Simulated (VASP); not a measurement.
# Mg3CdSe4 (I4/mmm) in VASP: further runs

Mg3CdSe4 is run at these levels: PBE; tasks: single point.

Program: VASP 6.6.1. These are calculated values, not measurements. Logs are shortened: lines on timing, memory, paths and dates and some standing lists are left out, and cuts for length are marked.

## (1) The cell of the first run

It takes space group I4/mmm (No. 139, tetragonal). Conventional cell: a = 7.469 Å, b = 7.469 Å, c = 10.059 Å, α = 90.00°, β = 90.00°, γ = 90.00°. Mg (site symmetry mmm) has 4 Se at 2.64 Å within 3.5 Å. Mg (site symmetry 4/mmm) has 4 Se at 2.60 Å within 3.4 Å. Cd (site symmetry 4/mmm) has 4 Se at 2.68 Å within 3.5 Å. Se (site symmetry m2m) has 3 Mg at 2.60 to 2.64 Å and 1 Cd at 2.68 Å within 3.4 Å.

The cell was generated, and may not be a known phase.

## (2) Single point, PBE

The input, INCAR:

```
PREC = Accurate
ENCUT = 600
EDIFF = 1E-6
ISMEAR = 0
SIGMA = 0.15
LREAL = False
LASPH = True
NELM = 120
ALGO = Normal
ISIF = 2
LWAVE = False
LCHARG = False
GGA = PE
NBANDS = 31
GGA_COMPAT = False
```

The input, KPOINTS:

```
regular mesh
0
Gamma
  3 3 3
```

The input, POSCAR:

```
Mg3CdSe4
1.0
   -3.7344467753      3.7344467753      5.0295770869
    3.7344467753     -3.7344467753      5.0295770869
    3.7344467753      3.7344467753     -5.0295770869
Mg Cd Se
3 1 4
Direct
    0.5000000000      0.0000000000      0.5000000000
    0.0000000000      0.5000000000      0.5000000000
    0.0000000000      0.0000000000      0.0000000000
    0.5000000000      0.5000000000      0.0000000000
    0.2462873059      0.2462873059      0.4925746119
    0.7537126941      0.7537126941      0.5074253881
    0.2462873059      0.7537126941      0.0000000000
    0.7537126941      0.2462873059      0.0000000000
```

Potentials or basis: VASP PAW PBE potentials, release 64 (Mg, Cd, Se).

The run is started by

```bash
$ cat potpaw_PBE.64/Mg/POTCAR potpaw_PBE.64/Cd/POTCAR potpaw_PBE.64/Se/POTCAR > POTCAR
$ mpirun -np 1 vasp_std > vasp.out
```

OUTCAR:

```text
PREC = Accurate
   ENCUT = 600
   EDIFF = 1E-6
   ISMEAR = 0
   LREAL = False
   LASPH = True
   NELM = 120
   ISIF = 2
   GGA = PE

 ion  position               nearest neighbor table
   1  0.500  0.000  0.500-   5 2.64   6 2.64   8 2.64   7 2.64
   2  0.000  0.500  0.500-   5 2.64   6 2.64   7 2.64   8 2.64
   3  0.000  0.000  0.000-   7 2.60   8 2.60   5 2.60   6 2.60
   4  0.500  0.500  0.000-   6 2.68   5 2.68   8 2.68   7 2.68
   5  0.246  0.246  0.493-   3 2.60   2 2.64   1 2.64   4 2.68
   6  0.754  0.754  0.507-   3 2.60   2 2.64   1 2.64   4 2.68
   7  0.246  0.754  0.000-   3 2.60   1 2.64   2 2.64   4 2.68
   8  0.754  0.246  0.000-   3 2.60   2 2.64   1 2.64   4 2.68

  LATTYP: Found a body centered tetragonal cell.
 ALAT       =     7.4688935506
 C/A-ratio  =     1.3468064722

  Lattice vectors:

 A1 = (  -3.7344467753,   3.7344467753,   5.0295770869)
 A2 = (   3.7344467753,  -3.7344467753,   5.0295770869)
 A3 = (   3.7344467753,   3.7344467753,  -5.0295770869)

Analysis of symmetry for initial positions (statically):
=====================================================================
 Subroutine PRICEL returns:
 Original cell was already a primitive cell.

 Routine SETGRP: Setting up the symmetry group for a
 body centered tetragonal supercell.

 Subroutine GETGRP returns: Found 16 space group operations
 (whereof 16 operations were pure point group operations)
 out of a pool of 16 trial point group operations.

The static configuration has the point symmetry D_4h.

Analysis of symmetry for dynamics (positions and initial velocities):
=====================================================================
 Subroutine PRICEL returns:
 Original cell was already a primitive cell.

 Routine SETGRP: Setting up the symmetry group for a
 body centered tetragonal supercell.

 Subroutine GETGRP returns: Found 16 space group operations
 (whereof 16 operations were pure point group operations)
 out of a pool of 16 trial point group operations.

The dynamic configuration has the point symmetry D_4h.

 Subroutine INISYM returns: Found 16 space group operations
 (whereof 16 operations are pure point group operations),
 and found     1 'primitive' translations

----------------------------------------------------------------------------------------

                                     Primitive cell

  volume of cell :     280.5718

  direct lattice vectors                    reciprocal lattice vectors
    -3.734446775  3.734446775  5.029577087     0.000000000  0.133888640  0.099411937
     3.734446775 -3.734446775  5.029577087     0.133888640  0.000000000  0.099411937
     3.734446775  3.734446775 -5.029577087     0.133888640  0.133888640  0.000000000

  length of vectors
     7.293067332  7.293067332  7.293067332     0.166760011  0.166760011  0.189347131

  position of ions in fractional coordinates (direct lattice)
     0.500000000  0.000000000  0.500000000
     0.000000000  0.500000000  0.500000000
     0.000000000  0.000000000  0.000000000
     0.500000000  0.500000000  0.000000000
     0.246287306  0.246287306  0.492574612
     0.753712694  0.753712694  0.507425388
     0.246287306  0.753712694  0.000000000
     0.753712694  0.246287306  0.000000000

  ion indices of the primitive-cell ions
   primitive index   ion index
                 1           1
                 2           2
                 3           3
                 4           4
                 5           5
                 6           6
                 7           7
                 8           8

----------------------------------------------------------------------------------------

 KPOINTS: regular mesh

Automatic generation of k-mesh.
 Grid dimensions read from file:
 generate k-points for:    3    3    3

 Generating k-lattice:

  Cartesian coordinates                     Fractional coordinates (reciprocal lattice)
     0.000000000  0.044629547  0.033137312     0.333333333 -0.000000000  0.000000000
     0.044629547  0.000000000  0.033137312    -0.000000000  0.333333333  0.000000000
     0.044629547  0.044629547  0.000000000     0.000000000  0.000000000  0.333333333

  Length of vectors
     0.055586670  0.055586670  0.063115710

  Shift w.r.t. Gamma in fractional coordinates (k-lattice)
     0.000000000  0.000000000  0.000000000

 Subroutine IBZKPT returns following result:
 ===========================================

 Found      6 irreducible k-points:

 Following reciprocal coordinates:
            Coordinates               Weight
  0.000000  0.000000  0.000000      1.000000
  0.333333  0.000000 -0.000000      8.000000
  0.333333  0.333333 -0.000000      8.000000
 -0.333333  0.333333  0.000000      4.000000
 -0.333333  0.333333  0.333333      4.000000
 -0.333333 -0.333333  0.333333      2.000000
   k-points           NKPTS =      6   k-points in BZ     NKDIM =      6   number of bands    NBANDS=     31
   number of dos      NEDOS =    301   number of ions     NIONS =      8
   total plane-waves  NPLWV = 216000
   dimension x,y,z NGX =    60 NGY =   60 NGZ =   60
   dimension x,y,z NGXF=   120 NGYF=  120 NGZF=  120
   ions per type =               3   1   4
   NGX,Y,Z   is equivalent  to a cutoff of  13.68, 13.68, 13.68 a.u.
   NGXF,Y,Z  is equivalent  to a cutoff of  27.35, 27.35, 27.35 a.u.
 SYSTEM =  unknown system
   PREC   = accura    normal or accurate (medium, high low for compatibility)
   ISTART =      0    job   : 0-new  1-cont  2-samecut
   ICHARG =      2    charge: 1-file 2-atom 10-const
   ISPIN  =      1    spin polarized calculation?
   LNONCOLLINEAR =      F non collinear calculations
   LSORBIT =      F    spin-orbit coupling
   LASPH  =      T    aspherical Exc in radial PAW
   ENCUT  =  600.0 eV  44.10 Ry    6.64 a.u.  14.57 14.57 14.57*2*pi/ulx,y,z
   NELM   =    120;   NELMIN=  2; NELMDL= -5     # of ELM steps
   EDIFF  = 0.1E-05   stopping-criterion for ELM
   LREAL  =      F    real-space projection
   EDIFFG = 0.1E-04   stopping-criterion for IOM
   NSW    =      0    number of steps for IOM
   IBRION =     -1    ionic relax: 0-MD 1-quasi-New 2-CG
   NFREE  =      0    steps in history (QN), initial steepest desc. (CG)
   ISIF   =      2    stress and relaxation
   ISYM   =      2    0-nonsym 1-usesym 2-fastsym
   POTIM  = 0.5000    time-step for ionic-motion
   TEBEG  =    0.0;   TEEND  =   0.0 temperature during run
   PSTRESS=    0.0 pullay stress
   NELECT =      42.0000    total number of electrons
   NUPDOWN=      -1.0000    fix difference up-down
   EMIN   =  10.00;   EMAX   =-10.00  energy-range for DOS
   EFERMI =   0.00;   METHOD = LEGACY
   ISMEAR =     0;   SIGMA  =   0.15  broadening in eV -4-tet -1-fermi 0-gaus
   EFERMI_NEDOS =   21; number of points for ismear=-14 and -15
   IALGO  =     38    algorithm
   IMIX   =      4    mixing-type and parameters
     AMIX     =   0.40;   BMIX     =  1.00
     AMIX_MAG =   1.60;   BMIX_MAG =  1.00
  volume/ion in A,a.u.               =      35.07       236.67
  Fermi-wavevector in a.u.,A,eV,Ry     =   0.869247  1.642639 10.280434  0.755591
  Thomas-Fermi vector in A             =   1.988042
   LORBIT       =      0    0 simple, 1 ext, 2 COOP (PROOUT), +10 PAW based schemes
   GGA     = PE    functional components
   LHFCALC =     F    Hartree Fock is set to
   AEXX    =    0.0000 exact exchange contribution
   IVDW    =     0    specifies the selected vdW correction
   LEPSILON=     F    determine dielectric tensor
   LRPA    =     F    only Hartree local field effects (RPA)
 non-spin polarized calculation
 Gauss-broadening in eV      SIGMA  =   0.15
  energy-cutoff  :      600.00
  volume of cell :      280.57
 maximum number of plane-waves:      9372
 NGX is ok and might be reduce to    60

 number of electron      42.0000002 magnetization

 Free energy of the ion-electron system (eV)
  ---------------------------------------------------
  ext. energy  EPLUGINS =         0.00000000
  ---------------------------------------------------
  free energy    TOTEN  =       -24.72452394 eV

  energy without entropy =      -24.71851002  energy(sigma->0) =      -24.72151698

 E-fermi :   0.4015     XC(G=0):  -7.0372

 val. band max:        0.2624609859   @ k =   0.0000   0.0000   0.0000
 cond. band min:       0.4767096687   @ k =   0.0000   0.0000   0.0000
 fundamental gap:      0.2142486828
 Fermi energy:         0.4015136422

 k-point     1 :       0.0000    0.0000    0.0000
  band No.  band energies     occupation
      1     -12.3750      2.00000
      2     -11.6810      2.00000
      3     -11.6810      2.00000
      4     -11.4457      2.00000
      5      -8.1855      2.00000
      6      -8.1325      2.00000
[... 23 lines left out ...]
     30       6.6580      0.00000
     31       6.7281      0.00000

 k-point     2 :       0.3333    0.0000   -0.0000
  band No.  band energies     occupation
      1     -12.2241      2.00000
      2     -11.8782      2.00000
      3     -11.6724      2.00000
      4     -11.4519      2.00000
      5      -8.1571      2.00000
      6      -8.1242      2.00000
[... 23 lines left out ...]
     30       6.5337      0.00000
     31       6.5698      0.00000

 k-point     3 :       0.3333    0.3333   -0.0000
  band No.  band energies     occupation
      1     -12.0841      2.00000
      2     -11.8685      2.00000
      3     -11.7507      2.00000
      4     -11.5690      2.00000
      5      -8.1403      2.00000
      6      -8.1288      2.00000
[... 23 lines left out ...]
     30       5.8533      0.00000
     31       5.8758      0.00000

 k-point     4 :      -0.3333    0.3333    0.0000
  band No.  band energies     occupation
      1     -12.1028      2.00000
      2     -11.8548      2.00000
      3     -11.7333      2.00000
      4     -11.5810      2.00000
      5      -8.1420      2.00000
      6      -8.1290      2.00000
[... 23 lines left out ...]
     30       6.0294      0.00000
     31       6.1980      0.00000

 k-point     5 :      -0.3333    0.3333    0.3333
  band No.  band energies     occupation
      1     -12.2044      2.00000
      2     -11.8958      2.00000
      3     -11.6817      2.00000
      4     -11.4449      2.00000
      5      -8.1541      2.00000
      6      -8.1243      2.00000
[... 23 lines left out ...]
     30       5.7036      0.00000
     31       5.7712      0.00000

 k-point     6 :      -0.3333   -0.3333    0.3333
  band No.  band energies     occupation
      1     -12.3545      2.00000
      2     -11.6974      2.00000
      3     -11.6974      2.00000
      4     -11.4340      2.00000
      5      -8.1792      2.00000
      6      -8.1334      2.00000
[... 23 lines left out ...]
     30       5.4690      0.00000
     31       5.7444      0.00000

------------------------ aborting loop because EDIFF is reached ----------------------------------------

  FORCE on cell =-STRESS in cart. coord.  units (eV):
  Direction    XX          YY          ZZ          XY          YZ          ZX
  --------------------------------------------------------------------------------------
  -------------------------------------------------------------------------------------
  Total        0.1245795      0.1245795      0.5763862      0.0000000      0.0000000     -0.0000000
  in kB        0.7113990      0.7113990      3.2913961      0.0000000      0.0000000     -0.0000000
  external PRESSURE =       1.5713980 kB  Pullay stress =       0.0000000 kB

 VOLUME and BASIS-vectors are now :
 -----------------------------------------------------------------------------
  energy-cutoff  :      600.00
  volume of cell :      280.57
      direct lattice vectors                 reciprocal lattice vectors
    -3.734446775  3.734446775  5.029577087     0.000000000  0.133888640  0.099411937
     3.734446775 -3.734446775  5.029577087     0.133888640  0.000000000  0.099411937
     3.734446775  3.734446775 -5.029577087     0.133888640  0.133888640  0.000000000

 POSITION                                       TOTAL-FORCE (eV/Angst)
 -----------------------------------------------------------------------------------
      0.00000      3.73445      0.00000        -0.000000     -0.000000     -0.000000
      3.73445      0.00000      0.00000        -0.000000      0.000000     -0.000000
      0.00000      0.00000      0.00000        -0.000000      0.000000     -0.000000
      0.00000      0.00000      5.02958        -0.000000      0.000000     -0.000000
      1.83949      1.83949     -0.00000        -0.033268     -0.033268     -0.000000
      1.89495      1.89495      5.02958         0.033268      0.033268      0.000000
      1.89495     -1.89495      5.02958         0.033268     -0.033268     -0.000000
     -1.89495      1.89495      5.02958        -0.033268      0.033268     -0.000000
 -----------------------------------------------------------------------------------
    total drift:                               -0.000000     -0.000000      0.000000

  FREE ENERGIE OF THE ION-ELECTRON SYSTEM (eV)
  ---------------------------------------------------
  free  energy   TOTEN  =       -24.7245239378 eV

  energy  without entropy=      -24.7185100227  energy(sigma->0) =      -24.72151698
```

It took 2.2 min on 1 thread of Intel Xeon (Emerald Rapids), shared host; peak memory 0.53 GiB.

Results:

| Item | Value |
| --- | --- |
| Free energy | -24.7245 eV |
| Pressure | 0.2 GPa |
| Largest force | 0.047 eV/Å |
| Band gap on the k mesh | 0.21 eV |

Forces in eV/Å, atoms in the order of the input:
```
Mg   0.000  0.000  0.000
Mg   0.000  0.000  0.000
Mg   0.000  0.000  0.000
Cd   0.000  0.000  0.000
Se  -0.033 -0.033  0.000
Se   0.033  0.033  0.000
Se   0.033 -0.033  0.000
Se  -0.033  0.033  0.000
```

Stress tensor (GPa, compression positive):
```
0.07 0.00 0.00
0.00 0.07 0.00
0.00 0.00 0.33
```

Levels at points of the mesh, in eV from the valence-band top:
```csv
k point,band 19,band 20,band 21,band 22,band 23,band 24
"(0.00, 0.00, 0.00)",-0.64,-0.37,0.00,0.21,0.98,2.15
```

Caveat: semilocal functionals underestimate gaps, and a narrow one can read as zero.

## (3) Single point, PBE

This run uses another cell than the first one, of 21.73 Å³/atom.

INCAR: that of step 2 with these lines changed.

```diff
@@ -4,3 +4,3 @@
 ISMEAR = 0
-SIGMA = 0.15
+SIGMA = 0.1
 LREAL = False
```

The input, KPOINTS:

```
Automatic mesh
0
Gamma
  4 4 4
```

The input, POSCAR:

```
Mg3CdSe4
1.0
   -2.7890787123      2.7890787123      5.5871212884
    2.7890787123     -2.7890787123      5.5871212884
    2.7890787123      2.7890787123     -5.5871212884
Mg Cd Se
3 1 4
Direct
    0.2500000000      0.7500000000      0.5000000000
    0.5000000000      0.5000000000      0.0000000000
    0.7500000000      0.2500000000      0.5000000000
    0.0000000000      0.0000000000      0.0000000000
    0.0000000000      0.5000000000      0.5000000000
    0.7439012364      0.7439012364      0.0000000000
    0.2560987636      0.2560987636      0.0000000000
    0.5000000000      0.0000000000      0.5000000000
```

Potentials or basis: VASP PAW PBE potentials, release 64 (Mg, Cd, Se).

The run is started by

```bash
$ cat potpaw_PBE.64/Mg/POTCAR potpaw_PBE.64/Cd/POTCAR potpaw_PBE.64/Se/POTCAR > POTCAR
$ mpirun -np 1 vasp_std > vasp.out
```

It took 2.6 min on 1 thread of Intel Xeon 8481C, shared host; peak memory 0.46 GiB.

Results (log left out):

```yaml
Free_energy: -27.5533 eV
Pressure: -0.1 GPa
Largest_force: 0.039 eV/Å
Band_gap_on_the_k_mesh: 0.27 eV (least direct gap 0.99 eV)
```

Forces in eV/Å, atoms in the order of the input:
```
Mg   0.000  0.000  0.000
Mg   0.000  0.000  0.000
Mg   0.000  0.000  0.000
Cd   0.000  0.000  0.000
Se   0.000  0.000  0.000
Se   0.000  0.000 -0.039
Se   0.000  0.000  0.039
Se   0.000  0.000  0.000
```

Levels at points of the mesh, in eV from the valence-band top:
```csv
k point,band 19,band 20,band 21,band 22,band 23,band 24
"(0.00, 0.00, 0.00)",-0.46,-0.46,-0.45,0.54,1.60,3.72
"(0.50, 0.00, 0.00)",-1.63,-1.06,-0.71,3.37,3.74,4.16
"(0.50, 0.50, 0.00)",-0.85,-0.48,0.00,3.25,3.28,4.14
"(0.50, 0.50, 0.50)",-1.43,-1.31,-1.31,0.27,1.27,3.24
```

Caveat: semilocal functionals underestimate gaps, and a narrow one can read as zero. A k mesh can miss the band edges.
